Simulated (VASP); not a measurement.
# W (Im-3m) in VASP: single point with PBE

Aim: the single point of W with PBE.

All numbers are computed with VASP 6.6.1; they aren't measurements. Logs are shortened: lines on timing, memory, paths and dates and some standing lists are left out, and cuts for length are marked.

### Step 1. The cell of the first run

It takes space group Im-3m (No. 229, cubic). The conventional cell has a = 3.183 Å, b = 3.183 Å, c = 3.183 Å, α = 90.00°, β = 90.00°, γ = 90.00°. Within 3.6 Å of W (site symmetry m-3m) lie 14 W at 2.76 to 3.18 Å.

### Step 2. Single point, PBE (16.13 Å³/atom)

File INCAR:

```
  ALGO = Normal
  EDIFF = 1E-6
  ENCUT = 500
  GGA = PE
  GGA_COMPAT = F
  ISIF = 2
  ISMEAR = 0
  LASPH = T
  LCHARG = F
  LREAL = F
  LWAVE = F
  NBANDS = 13
  NELM = 120
  PREC = Accurate
  SIGMA = 0.05
```

File KPOINTS:

```
k-points
0
Gamma
  18 18 18
```

File POSCAR:

```
W
1.0
   -1.5916734762      1.5916734762      1.5916734762
    1.5916734762     -1.5916734762      1.5916734762
    1.5916734762      1.5916734762     -1.5916734762
W
1
Direct
    0.0000000000      0.0000000000      0.0000000000
```

Potentials or basis: VASP PAW PBE potentials, release 64 (W_sv).

Started as:

```
$ cat potpaw_PBE.64/W_sv/POTCAR > POTCAR
$ mpirun -np 1 vasp_std > vasp.out
```

OUTCAR:

```text
EDIFF = 1E-6
   ENCUT = 500
   GGA = PE
   ISIF = 2
   ISMEAR = 0
   LASPH = T
   LREAL = F
   NELM = 120
   PREC = Accurate

 ion  position               nearest neighbor table
   1  0.000  0.000  0.000-

  LATTYP: Found a body centered cubic cell.
 ALAT       =     3.1833469524

  Lattice vectors:

 A1 = (  -1.5916734762,   1.5916734762,   1.5916734762)
 A2 = (   1.5916734762,  -1.5916734762,   1.5916734762)
 A3 = (   1.5916734762,   1.5916734762,  -1.5916734762)

Analysis of symmetry for initial positions (statically):
=====================================================================
 Subroutine PRICEL returns:
 Original cell was already a primitive cell.

 Routine SETGRP: Setting up the symmetry group for a
 body centered cubic supercell.

 Subroutine GETGRP returns: Found 48 space group operations
 (whereof 48 operations were pure point group operations)
 out of a pool of 48 trial point group operations.

The static configuration has the point symmetry O_h .

Analysis of symmetry for dynamics (positions and initial velocities):
=====================================================================
 Subroutine PRICEL returns:
 Original cell was already a primitive cell.

 Routine SETGRP: Setting up the symmetry group for a
 body centered cubic supercell.

 Subroutine GETGRP returns: Found 48 space group operations
 (whereof 48 operations were pure point group operations)
 out of a pool of 48 trial point group operations.

The dynamic configuration has the point symmetry O_h .

 Subroutine INISYM returns: Found 48 space group operations
 (whereof 48 operations are pure point group operations),
 and found     1 'primitive' translations

----------------------------------------------------------------------------------------

                                     Primitive cell

  volume of cell :      16.1295

  direct lattice vectors                    reciprocal lattice vectors
    -1.591673476  1.591673476  1.591673476     0.000000000  0.314134782  0.314134782
     1.591673476 -1.591673476  1.591673476     0.314134782  0.000000000  0.314134782
     1.591673476  1.591673476 -1.591673476     0.314134782  0.314134782  0.000000000

  length of vectors
     2.756859330  2.756859330  2.756859330     0.444253669  0.444253669  0.444253669

  position of ions in fractional coordinates (direct lattice)
     0.000000000  0.000000000  0.000000000

  ion indices of the primitive-cell ions
   primitive index   ion index
                 1           1

----------------------------------------------------------------------------------------

 KPOINTS: k-points

Automatic generation of k-mesh.
 Grid dimensions read from file:
 generate k-points for:   18   18   18

 Generating k-lattice:

  Cartesian coordinates                     Fractional coordinates (reciprocal lattice)
     0.000000000  0.017451932  0.017451932     0.055555556  0.000000000  0.000000000
     0.017451932  0.000000000  0.017451932     0.000000000  0.055555556  0.000000000
     0.017451932  0.017451932  0.000000000     0.000000000  0.000000000  0.055555556

  Length of vectors
     0.024680759  0.024680759  0.024680759

  Shift w.r.t. Gamma in fractional coordinates (k-lattice)
     0.000000000  0.000000000  0.000000000

 Subroutine IBZKPT returns following result:
 ===========================================

 Found    195 irreducible k-points:

 Following reciprocal coordinates:
            Coordinates               Weight
  0.000000  0.000000  0.000000      1.000000
  0.055556  0.000000  0.000000     12.000000
  0.111111  0.000000  0.000000     12.000000
  0.166667  0.000000  0.000000     12.000000
  0.222222  0.000000  0.000000     12.000000
  0.277778  0.000000  0.000000     12.000000
[... 16 lines left out ...]
  0.333333  0.111111  0.000000     48.000000
  0.388889  0.111111  0.000000     48.000000
 [... further k-points ...]
   k-points           NKPTS =    195   k-points in BZ     NKDIM =    195   number of bands    NBANDS=     13
   number of dos      NEDOS =    301   number of ions     NIONS =      1
   total plane-waves  NPLWV =   8000
   dimension x,y,z NGX =    20 NGY =   20 NGZ =   20
   dimension x,y,z NGXF=    40 NGYF=   40 NGZF=   40
   ions per type =               1
   NGX,Y,Z   is equivalent  to a cutoff of  12.06, 12.06, 12.06 a.u.
   NGXF,Y,Z  is equivalent  to a cutoff of  24.12, 24.12, 24.12 a.u.
 SYSTEM =  unknown system
   PREC   = accura    normal or accurate (medium, high low for compatibility)
   ISTART =      0    job   : 0-new  1-cont  2-samecut
   ICHARG =      2    charge: 1-file 2-atom 10-const
   ISPIN  =      1    spin polarized calculation?
   LNONCOLLINEAR =      F non collinear calculations
   LSORBIT =      F    spin-orbit coupling
   LASPH  =      T    aspherical Exc in radial PAW
   ENCUT  =  500.0 eV  36.75 Ry    6.06 a.u.   5.03  5.03  5.03*2*pi/ulx,y,z
   NELM   =    120;   NELMIN=  2; NELMDL= -5     # of ELM steps
   EDIFF  = 0.1E-05   stopping-criterion for ELM
   LREAL  =      F    real-space projection
   EDIFFG = 0.1E-04   stopping-criterion for IOM
   NSW    =      0    number of steps for IOM
   IBRION =     -1    ionic relax: 0-MD 1-quasi-New 2-CG
   NFREE  =      0    steps in history (QN), initial steepest desc. (CG)
   ISIF   =      2    stress and relaxation
   ISYM   =      2    0-nonsym 1-usesym 2-fastsym
   POTIM  = 0.5000    time-step for ionic-motion
   TEBEG  =    0.0;   TEEND  =   0.0 temperature during run
   PSTRESS=    0.0 pullay stress
   NELECT =      14.0000    total number of electrons
   NUPDOWN=      -1.0000    fix difference up-down
   EMIN   =  10.00;   EMAX   =-10.00  energy-range for DOS
   EFERMI =   0.00;   METHOD = LEGACY
   ISMEAR =     0;   SIGMA  =   0.05  broadening in eV -4-tet -1-fermi 0-gaus
   EFERMI_NEDOS =   21; number of points for ismear=-14 and -15
   IALGO  =     38    algorithm
   IMIX   =      4    mixing-type and parameters
     AMIX     =   0.40;   BMIX     =  1.00
     AMIX_MAG =   1.60;   BMIX_MAG =  1.00
  volume/ion in A,a.u.               =      16.13       108.85
  Fermi-wavevector in a.u.,A,eV,Ry     =   1.561625  2.951044 33.180173  2.438674
  Thomas-Fermi vector in A             =   2.664663
   LORBIT       =      0    0 simple, 1 ext, 2 COOP (PROOUT), +10 PAW based schemes
   GGA     = PE    functional components
   LHFCALC =     F    Hartree Fock is set to
   AEXX    =    0.0000 exact exchange contribution
   IVDW    =     0    specifies the selected vdW correction
   LEPSILON=     F    determine dielectric tensor
   LRPA    =     F    only Hartree local field effects (RPA)
 non-spin polarized calculation
 Gauss-broadening in eV      SIGMA  =   0.05
  energy-cutoff  :      500.00
  volume of cell :       16.13
 maximum number of plane-waves:       420
   NGX =  9   NGY =  9   NGZ =  9

 number of electron      14.0000000 magnetization

 Free energy of the ion-electron system (eV)
  ---------------------------------------------------
  ext. energy  EPLUGINS =         0.00000000
  ---------------------------------------------------
  free energy    TOTEN  =       -12.94961304 eV

  energy without entropy =      -12.94856213  energy(sigma->0) =      -12.94908758

 E-fermi :  11.1904     XC(G=0): -13.5419

 val. band max:       11.1885437002   @ k =  -0.2778   0.3333   0.2222
 cond. band min:      11.2047229939   @ k =   0.5000   0.5000   0.2222
 fundamental gap:      0.0161792937
 Fermi energy:        11.1904240349

 k-point     1 :       0.0000    0.0000    0.0000
  band No.  band energies     occupation
      1     -63.0070      2.00000
      2     -26.5945      2.00000
      3     -26.5945      2.00000
      4     -26.5945      2.00000
      5       1.6527      2.00000
      6       9.9963      2.00000
      7       9.9964      2.00000
      8       9.9964      2.00000
      9      13.4165      0.00000
     10      13.4165      0.00000
     11      25.6705      0.00000
     12      25.6705      0.00000
     13      25.6705      0.00000

 k-point     2 :       0.0556    0.0000    0.0000
  band No.  band energies     occupation
      1     -63.0034      2.00000
      2     -26.6341      2.00000
      3     -26.6069      2.00000
      4     -26.5947      2.00000
      5       1.7995      2.00000
      6       9.9070      2.00000
      7       9.9765      2.00000
      8      10.1373      2.00000
      9      13.2728      0.00000
     10      13.4174      0.00000
     11      25.7959      0.00000
     12      25.9204      0.00000
     13      26.0287      0.00000

 k-point     3 :       0.1111    0.0000    0.0000
  band No.  band energies     occupation
      1     -62.9927      2.00000
      2     -26.7470      2.00000
      3     -26.6424      2.00000
      4     -26.5952      2.00000
      5       2.2240      2.00000
      6       9.6601      2.00000
      7       9.8906      2.00000
      8      10.5561      2.00000
      9      12.9642      0.00000
     10      13.4270      0.00000
     11      26.1092      0.00000
     12      26.6476      0.00000
     13      26.9413      0.00000

 k-point     4 :       0.1667    0.0000    0.0000
  band No.  band energies     occupation
      1     -62.9762      2.00000
      2     -26.9167      2.00000
      3     -26.6965      2.00000
      4     -26.5960      2.00000
      5       2.8748      2.00000
      6       9.3077      2.00000
      7       9.6956      2.00000
      8      11.2383      0.17531
      9      12.7358      0.00000
     10      13.4626      0.00000
     11      26.3785      0.00000
     12      27.7943      0.00000
     13      27.9049      0.00000

 k-point     5 :       0.2222    0.0000    0.0000
  band No.  band energies     occupation
      1     -62.9560      2.00000
      2     -27.1199      2.00000
      3     -26.7620      2.00000
      4     -26.5970      2.00000
      5       3.6512      2.00000
      6       8.9109      2.00000
      7       9.4513      2.00000
      8      12.1588      0.00000
      9      12.7292      0.00000
     10      13.5421      0.00000
     11      26.1901      0.00000
     12      27.9743      0.00000
     13      29.2887      0.00000
[... 257 lines left out ...]
 k-point    22 :       0.2778    0.1111    0.0000
  band No.  band energies     occupation
      1     -62.9087      2.00000
      2     -27.5219      2.00000
      3     -26.9191      2.00000
      4     -26.6510      2.00000
      5       5.2686      2.00000
      6       8.2239      2.00000
      7       9.2330      2.00000
      8      12.8269      0.00000
      9      14.1183      0.00000
     10      15.1835      0.00000
     11      24.2655      0.00000
     12      25.6938      0.00000
     13      30.0343      0.00000

 k-point    23 :       0.3333    0.1111    0.0000
  band No.  band energies     occupation
      1     -62.8931      2.00000
      2     -27.6519      2.00000
      3     -26.9824      2.00000
      4     -26.6532      2.00000
      5       5.4507      2.00000
      6       7.9973      2.00000
      7       9.8682      2.00000
      8      13.1012      0.00000
      9      14.2559      0.00000
     10      16.4518      0.00000
     11      23.0025      0.00000
     12      24.4208      0.00000
     13      28.7579      0.00000

 k-point    24 :       0.3889    0.1111    0.0000
  band No.  band energies     occupation
      1     -62.8828      2.00000
      2     -27.7354      2.00000
      3     -27.0237      2.00000
      4     -26.6545      2.00000
      5       5.4580      2.00000
      6       7.8582      2.00000
      7      10.5805      2.00000
      8      13.1826      0.00000
      9      14.4775      0.00000
     10      17.4719      0.00000
     11      21.8728      0.00000
     12      23.6714      0.00000
     13      27.7558      0.00000

 [... further k-points ...]

------------------------ aborting loop because EDIFF is reached ----------------------------------------

  FORCE on cell =-STRESS in cart. coord.  units (eV):
  Direction    XX          YY          ZZ          XY          YZ          ZX
  --------------------------------------------------------------------------------------
  -------------------------------------------------------------------------------------
  Total        0.0498077      0.0498077      0.0498077      0.0000000      0.0000000      0.0000000
  in kB        4.9474893      4.9474893      4.9474893      0.0000000      0.0000000      0.0000000
  external PRESSURE =       4.9474893 kB  Pullay stress =       0.0000000 kB

 VOLUME and BASIS-vectors are now :
 -----------------------------------------------------------------------------
  energy-cutoff  :      500.00
  volume of cell :       16.13
      direct lattice vectors                 reciprocal lattice vectors
    -1.591673476  1.591673476  1.591673476     0.000000000  0.314134782  0.314134782
     1.591673476 -1.591673476  1.591673476     0.314134782  0.000000000  0.314134782
     1.591673476  1.591673476 -1.591673476     0.314134782  0.314134782  0.000000000

 POSITION                                       TOTAL-FORCE (eV/Angst)
 -----------------------------------------------------------------------------------
      0.00000      0.00000      0.00000         0.000000      0.000000      0.000000
 -----------------------------------------------------------------------------------
    total drift:                                0.000000     -0.000000      0.000000

  FREE ENERGIE OF THE ION-ELECTRON SYSTEM (eV)
  ---------------------------------------------------
  free  energy   TOTEN  =       -12.9496130364 eV

  energy  without entropy=      -12.9485621328  energy(sigma->0) =      -12.94908758
```

Wall time 26 s (1 thread of Intel Xeon 8481C, shared host); peak memory 0.15 GiB.

Results:

```yaml
Free_energy: -12.9496 eV
Pressure: 0.5 GPa
Band_gap_on_the_k_mesh: zero (bands 7 and 8 overlap by 6.24 eV)
```

Caveat: spin-orbit coupling is left out, which moves the levels of the heavy elements.
